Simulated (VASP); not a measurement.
## SbMo3: single point with PBE

Crystal: SbMo3.

```
Sb Mo
1.0
     4.24732    0.00000    0.00000
     0.00000    4.24732    0.00000
     0.00000    0.00000    4.25053
Sb Mo
1 3
Direct
  0.00000 0.00000 0.00000
  0.50000 0.50000 0.00000
  0.50000 0.00000 0.50000
  0.00000 0.50000 0.50000
```

```json
{
 "Program": "VASP 6.6.1",
 "Task": "single point",
 "Functional": "PBE",
 "Potentials or basis": "VASP PAW PBE potentials, release 64 (Sb, Mo_sv)",
 "Cutoff": "500 eV",
 "k mesh": "2 × 2 × 2",
 "Occupations": "fermi-dirac, width 0.05 eV",
 "Spin": "collinear spin",
 "Starting moments": "[0.0, 0.65, 0.65, -0.65] μB"
}
```

```
Pressure                                              : -15.2 GPa
Net moment                                            : 0.74 μB per cell
Site moments                                          : Sb -0.01; Mo +0.83, -1.02 (each value once) μB
Valence electrons inside the program's atomic spheres : Sb 2.42; Mo 12.21
```

Stress tensor (GPa, compression positive):
```
-14.79   0.00   0.00
  0.00 -15.33   0.00
  0.00   0.00 -15.44
```

Levels at points of the mesh, in eV from the Fermi level:
Spin up:
```
           k point  band 22  band 23  band 24  band 25  band 26  band 27
(0.00, 0.00, 0.00)    -1.56     0.09     0.10     0.48     1.46     1.85
(0.50, 0.00, 0.00)    -0.62    -0.34     0.24     0.25     0.27     1.03
(0.00, 0.50, 0.00)    -0.86    -0.84    -0.10     0.34     0.56     0.87
(0.50, 0.50, 0.00)    -0.84    -0.29    -0.25    -0.23     0.45     0.83
(0.00, 0.00, 0.50)    -0.87    -0.84    -0.10     0.35     0.57     0.86
(0.50, 0.00, 0.50)    -0.84    -0.29    -0.25    -0.23     0.45     0.83
(0.00, 0.50, 0.50)    -0.52    -0.24    -0.24     0.61     0.67     0.74
(0.50, 0.50, 0.50)    -0.75    -0.20    -0.20     0.60     0.85     0.90
```
Spin down:
```csv
k point,band 19,band 20,band 21,band 22,band 23,band 24,band 25,band 26,band 27,band 28
"(0.00, 0.00, 0.00)",-2.81,-1.58,-1.57,-1.52,0.10,0.46,0.46,1.69,2.43,2.44
"(0.50, 0.00, 0.00)",-2.11,-0.96,-0.96,-0.89,-0.41,-0.14,0.60,0.60,1.10,1.88
"(0.00, 0.50, 0.00)",-1.47,-0.93,-0.67,-0.65,-0.40,0.30,0.51,0.78,0.94,2.10
"(0.50, 0.50, 0.00)",-1.76,-1.72,-0.60,-0.55,-0.29,0.52,0.57,0.73,0.85,0.97
"(0.00, 0.00, 0.50)",-1.47,-0.94,-0.67,-0.65,-0.39,0.30,0.51,0.78,0.94,2.10
"(0.50, 0.00, 0.50)",-1.76,-1.73,-0.59,-0.55,-0.29,0.52,0.56,0.73,0.85,0.97
"(0.00, 0.50, 0.50)",-1.59,-1.59,-0.89,-0.89,-0.34,-0.33,0.42,0.74,0.74,1.24
"(0.50, 0.50, 0.50)",-3.17,-1.24,-0.73,-0.73,-0.26,0.67,0.87,0.87,1.00,1.09
```

It took 34 s on 1 thread of Intel Xeon 8481C (shared host), peak memory 0.21 GiB.

Caveat: the k points lie up to 0.74 Å⁻¹ apart; spin-orbit coupling is left out, which moves the levels of the heavy elements.
